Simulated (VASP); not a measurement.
# TeWSe in VASP: single point with PBEsol+D3(BJ)

Aim: the single point of TeWSe with PBEsol+D3(BJ).

All numbers are computed with VASP 6.6.1; they aren't measurements. Logs are shortened: lines on timing, memory, paths and dates and some standing lists are left out, and cuts for length are marked.

## Step 1: The cell of the first run

The cell holds a slab with vacuum, 3 atoms: a = 3.292 Å, b = 3.292 Å, c = 25.040 Å, α = 90.00°, β = 90.00°, γ = 120.00°.

## Step 2: Single point, PBEsol+D3(BJ)

Input file INCAR:

```
  PREC = Accurate
  ENCUT = 400
  EDIFF = 1E-6
  ISMEAR = 0
  SIGMA = 0.04
  LREAL = False
  LASPH = True
  NELM = 120
  ALGO = Normal
  ISIF = 2
  LWAVE = False
  LCHARG = False
  LDIPOL = True
  IDIPOL = 3
  DIPOL = 0.5 0.5 0.623
  GGA = PS
  IVDW = 12
  NBANDS = 20
  GGA_COMPAT = False
  NELMDL = -8
```

Input file KPOINTS:

```
regular mesh
0
Gamma
  12 12 1
```

Input file POSCAR:

```
TeWSe
1.0
    3.2924392865      0.0000000000      0.0000000000
   -1.6462196432      2.8513360625      0.0000000000
    0.0000000000      0.0000000000     25.0400000000
Se W Te
1 1 1
Direct
    0.3333333333      0.6666666667      0.5536693709
    0.6666666667      0.3333333333      0.6194592385
    0.3333333333      0.6666666667      0.6953044477
```

Potentials or basis: VASP PAW PBE potentials, release 64 (Se, W_sv, Te).

Launch:

```console
$ cat potpaw_PBE.64/Se/POTCAR potpaw_PBE.64/W_sv/POTCAR potpaw_PBE.64/Te/POTCAR > POTCAR
$ mpirun -np 1 vasp_std > vasp.out
```

OUTCAR:

```text
PREC = Accurate
   ENCUT = 400
   EDIFF = 1E-6
   ISMEAR = 0
   LREAL = False
   LASPH = True
   NELM = 120
   ISIF = 2
   GGA = PS
   IVDW = 12
   NELMDL = -8
 IVDW          = 12

 ion  position               nearest neighbor table
   1  0.333  0.667  0.554-   2 2.52   2 2.52   2 2.52
   2  0.667  0.333  0.619-   1 2.52   1 2.52   1 2.52   3 2.69   3 2.69   3 2.69
   3  0.333  0.667  0.695-   2 2.69   2 2.69   2 2.69

  LATTYP: Found a hexagonal cell.
 ALAT       =     3.2924392865
 C/A-ratio  =     7.6053034911

  Lattice vectors:

 A1 = (   3.2924392865,   0.0000000000,   0.0000000000)
 A2 = (  -1.6462196432,   2.8513360625,   0.0000000000)
 A3 = (   0.0000000000,   0.0000000000,  25.0400000000)

Analysis of symmetry for initial positions (statically):
=====================================================================
 Subroutine PRICEL returns:
 Original cell was already a primitive cell.

 Routine SETGRP: Setting up the symmetry group for a
 hexagonal supercell.

 Subroutine GETGRP returns: Found  6 space group operations
 (whereof  6 operations were pure point group operations)
 out of a pool of 24 trial point group operations.

The static configuration has the point symmetry C_3v.

Analysis of symmetry for dynamics (positions and initial velocities):
=====================================================================
 Subroutine PRICEL returns:
 Original cell was already a primitive cell.

 Routine SETGRP: Setting up the symmetry group for a
 hexagonal supercell.

 Subroutine GETGRP returns: Found  6 space group operations
 (whereof  6 operations were pure point group operations)
 out of a pool of 24 trial point group operations.

The dynamic configuration has the point symmetry C_3v.

 Subroutine INISYM returns: Found  6 space group operations
 (whereof  6 operations are pure point group operations),
 and found     1 'primitive' translations

----------------------------------------------------------------------------------------

                                     Primitive cell

  volume of cell :     235.0718

  direct lattice vectors                    reciprocal lattice vectors
     3.292439287  0.000000000  0.000000000     0.303726178  0.175356390  0.000000000
    -1.646219643  2.851336063  0.000000000     0.000000000  0.350712781  0.000000000
     0.000000000  0.000000000 25.040000000     0.000000000  0.000000000  0.039936102

  length of vectors
     3.292439287  3.292439286 25.040000000     0.350712781  0.350712781  0.039936102

  position of ions in fractional coordinates (direct lattice)
     0.333333333  0.666666667  0.553669371
     0.666666667  0.333333333  0.619459238
     0.333333333  0.666666667  0.695304448

  ion indices of the primitive-cell ions
   primitive index   ion index
                 1           1
                 2           2
                 3           3

----------------------------------------------------------------------------------------

 KPOINTS: regular mesh

Automatic generation of k-mesh.
 Grid dimensions read from file:
 generate k-points for:   12   12    1

 Generating k-lattice:

  Cartesian coordinates                     Fractional coordinates (reciprocal lattice)
     0.025310515  0.014613033  0.000000000     0.083333333  0.000000000  0.000000000
     0.000000000  0.029226065  0.000000000     0.000000000  0.083333333  0.000000000
     0.000000000  0.000000000  0.039936102     0.000000000  0.000000000  1.000000000

  Length of vectors
     0.029226065  0.029226065  0.039936102

  Shift w.r.t. Gamma in fractional coordinates (k-lattice)
     0.000000000  0.000000000  0.000000000

 Subroutine IBZKPT returns following result:
 ===========================================

 Found     19 irreducible k-points:

 Following reciprocal coordinates:
            Coordinates               Weight
  0.000000  0.000000  0.000000      1.000000
  0.083333  0.000000  0.000000      6.000000
  0.166667  0.000000  0.000000      6.000000
  0.250000  0.000000  0.000000      6.000000
  0.333333  0.000000  0.000000      6.000000
  0.416667  0.000000  0.000000      6.000000
[... 11 lines left out ...]
  0.333333  0.250000  0.000000     12.000000
  0.333333  0.333333  0.000000      2.000000
   k-points           NKPTS =     19   k-points in BZ     NKDIM =     19   number of bands    NBANDS=     20
   number of dos      NEDOS =    301   number of ions     NIONS =      3
   total plane-waves  NPLWV =  96768
   dimension x,y,z NGX =    24 NGY =   24 NGZ =  168
   dimension x,y,z NGXF=    48 NGYF=   48 NGZF=  336
   ions per type =               1   1   1
   NGX,Y,Z   is equivalent  to a cutoff of  12.12, 12.12, 11.15 a.u.
   NGXF,Y,Z  is equivalent  to a cutoff of  24.24, 24.24, 22.31 a.u.
 SYSTEM =  unknown system
   PREC   = accura    normal or accurate (medium, high low for compatibility)
   ISTART =      0    job   : 0-new  1-cont  2-samecut
   ICHARG =      2    charge: 1-file 2-atom 10-const
   ISPIN  =      1    spin polarized calculation?
   LNONCOLLINEAR =      F non collinear calculations
   LSORBIT =      F    spin-orbit coupling
   LASPH  =      T    aspherical Exc in radial PAW
   ENCUT  =  400.0 eV  29.40 Ry    5.42 a.u.   5.37  5.37 40.83*2*pi/ulx,y,z
   NELM   =    120;   NELMIN=  2; NELMDL= -8     # of ELM steps
   EDIFF  = 0.1E-05   stopping-criterion for ELM
   LREAL  =      F    real-space projection
   EDIFFG = 0.1E-04   stopping-criterion for IOM
   NSW    =      0    number of steps for IOM
   IBRION =     -1    ionic relax: 0-MD 1-quasi-New 2-CG
   NFREE  =      0    steps in history (QN), initial steepest desc. (CG)
   ISIF   =      2    stress and relaxation
   ISYM   =      2    0-nonsym 1-usesym 2-fastsym
   POTIM  = 0.5000    time-step for ionic-motion
   TEBEG  =    0.0;   TEEND  =   0.0 temperature during run
   PSTRESS=    0.0 pullay stress
   NELECT =      26.0000    total number of electrons
   NUPDOWN=      -1.0000    fix difference up-down
   EMIN   =  10.00;   EMAX   =-10.00  energy-range for DOS
   EFERMI =   0.00;   METHOD = LEGACY
   ISMEAR =     0;   SIGMA  =   0.04  broadening in eV -4-tet -1-fermi 0-gaus
   EFERMI_NEDOS =   21; number of points for ismear=-14 and -15
   IALGO  =     38    algorithm
   IMIX   =      4    mixing-type and parameters
     AMIX     =   0.40;   BMIX     =  1.00
     AMIX_MAG =   1.60;   BMIX_MAG =  1.00
  volume/ion in A,a.u.               =      78.36       528.78
  Fermi-wavevector in a.u.,A,eV,Ry     =   0.785837  1.485017  8.402138  0.617540
  Thomas-Fermi vector in A             =   1.890254
   LORBIT       =      0    0 simple, 1 ext, 2 COOP (PROOUT), +10 PAW based schemes
   GGA     = PS    functional components
   LHFCALC =     F    Hartree Fock is set to
   AEXX    =    0.0000 exact exchange contribution
   IVDW    =    12    specifies the selected vdW correction
   LEPSILON=     F    determine dielectric tensor
   LRPA    =     F    only Hartree local field effects (RPA)
 non-spin polarized calculation
 Gauss-broadening in eV      SIGMA  =   0.04
  energy-cutoff  :      400.00
  volume of cell :      235.07
 maximum number of plane-waves:      4317
 NGX is ok and might be reduce to    24
   NGX = 11   NGY = 11   NGZ = 81

 dipolmoment           0.000000      0.000000      0.000002 electrons x Angstroem

 number of electron      25.9999994 magnetization

 dipolmoment           0.000000      0.000000     -0.035917 electrons x Angstroem

 Free energy of the ion-electron system (eV)
  ---------------------------------------------------
  ext. energy  EPLUGINS =         0.00000000
  ---------------------------------------------------
  free energy    TOTEN  =       -21.98468540 eV

  energy without entropy =      -21.98468540  energy(sigma->0) =      -21.98468540

 E-fermi :  -1.1951     XC(G=0):  -3.4328

 val. band max:       -1.5491783135   @ k =   0.3333   0.3333   0.0000
 cond. band min:      -0.0965692149   @ k =   0.1667   0.1667   0.0000
 fundamental gap:      1.4526090986
 Fermi energy:        -1.1951187656

 k-point     1 :       0.0000    0.0000    0.0000
  band No.  band energies     occupation
      1     -75.2373      2.00000
      2     -39.5597      2.00000
      3     -39.3552      2.00000
      4     -39.3552      2.00000
      5     -15.9547      2.00000
      6     -14.5548      2.00000
[... 12 lines left out ...]
     19       3.2946      0.00000
     20       3.4033      0.00000

 k-point     2 :       0.0833    0.0000    0.0000
  band No.  band energies     occupation
      1     -75.2367      2.00000
      2     -39.5567      2.00000
      3     -39.3709      2.00000
      4     -39.3589      2.00000
      5     -15.8485      2.00000
      6     -14.4703      2.00000
[... 12 lines left out ...]
     19       3.5013      0.00000
     20       3.5374      0.00000

 k-point     3 :       0.1667    0.0000    0.0000
  band No.  band energies     occupation
      1     -75.2348      2.00000
      2     -39.5483      2.00000
      3     -39.4137      2.00000
      4     -39.3690      2.00000
      5     -15.5478      2.00000
      6     -14.2169      2.00000
[... 12 lines left out ...]
     19       3.9018      0.00000
     20       3.9233      0.00000

 k-point     4 :       0.2500    0.0000    0.0000
  band No.  band energies     occupation
      1     -75.2322      2.00000
      2     -39.5369      2.00000
      3     -39.4716      2.00000
      4     -39.3827      2.00000
      5     -15.1110      2.00000
      6     -13.7953      2.00000
[... 314 lines left out ...]
 k-point    18 :       0.3333    0.2500    0.0000
  band No.  band energies     occupation
      1     -75.2261      2.00000
      2     -39.5459      2.00000
      3     -39.5097      2.00000
      4     -39.4768      2.00000
      5     -13.9651      2.00000
      6     -12.0077      2.00000
[... 12 lines left out ...]
     19       5.1354      0.00000
     20       6.2868      0.00000

 k-point    19 :       0.3333    0.3333    0.0000
  band No.  band energies     occupation
      1     -75.2257      2.00000
      2     -39.5273      2.00000
      3     -39.5081      2.00000
      4     -39.5051      2.00000
      5     -13.8965      2.00000
      6     -11.8490      2.00000
[... 12 lines left out ...]
     19       4.6004      0.00000
     20       6.6451      0.00000

------------------------ aborting loop because EDIFF is reached ----------------------------------------

 vacuum level on the upper side and lower side of the slab       (xc-potential included)        -0.347         0.329

 Edisp (eV)   -1.01076

 E8    (eV) :    -0.7176

  FORCE on cell =-STRESS in cart. coord.  units (eV):
  Direction    XX          YY          ZZ          XY          YZ          ZX
  --------------------------------------------------------------------------------------
  -------------------------------------------------------------------------------------
  Total       1.50367     1.50367     0.29071     0.00000     0.00000    -0.00000
  in kB      10.24855    10.24855     1.98140     0.00000     0.00000    -0.00000
  external pressure =        7.49 kB  Pullay stress =        0.00 kB

 VOLUME and BASIS-vectors are now :
 -----------------------------------------------------------------------------
  energy-cutoff  :      400.00
  volume of cell :      235.07
      direct lattice vectors                 reciprocal lattice vectors
     3.292439287  0.000000000  0.000000000     0.303726178  0.175356390  0.000000000
    -1.646219643  2.851336063  0.000000000     0.000000000  0.350712781  0.000000000
     0.000000000  0.000000000 25.040000000     0.000000000  0.000000000  0.039936102

 POSITION                                       TOTAL-FORCE (eV/Angst)
 -----------------------------------------------------------------------------------
     -0.00000      1.90089     13.86388         0.000000      0.000000     -0.088512
      1.64622      0.95045     15.51126        -0.000000     -0.000000     -0.002279
     -0.00000      1.90089     17.41042         0.000000      0.000000      0.090791
 -----------------------------------------------------------------------------------
    total drift:                               -0.000000     -0.000000      0.000687

  FREE ENERGIE OF THE ION-ELECTRON SYSTEM (eV)
  ---------------------------------------------------
  free  energy   TOTEN  =       -22.9954470433 eV

  energy  without entropy=      -22.9954470433  energy(sigma->0) =      -22.99544704

 vacuum level on the upper side and lower side of the slab         3.039         3.731
```

It took 2.5 min on 1 thread of Intel Xeon 8481C, shared host; peak memory 0.34 GiB.

Results:

```yaml
Free_energy: -22.9954 eV
Largest_force: 0.091 eV/Å
Band_gap_on_the_k_mesh: 1.45 eV (least direct gap 1.83 eV)
Dispersion_energy_per_atom: -0.337 eV
```

Forces on the atoms (eV/Å):
```
Se   0.000  0.000 -0.089
W    0.000  0.000 -0.002
Te   0.000  0.000  0.091
```

Caveat: the PAW data sets were made with another functional, which shifts forces and pressure a little; spin-orbit coupling is left out, which moves the levels of the heavy elements.
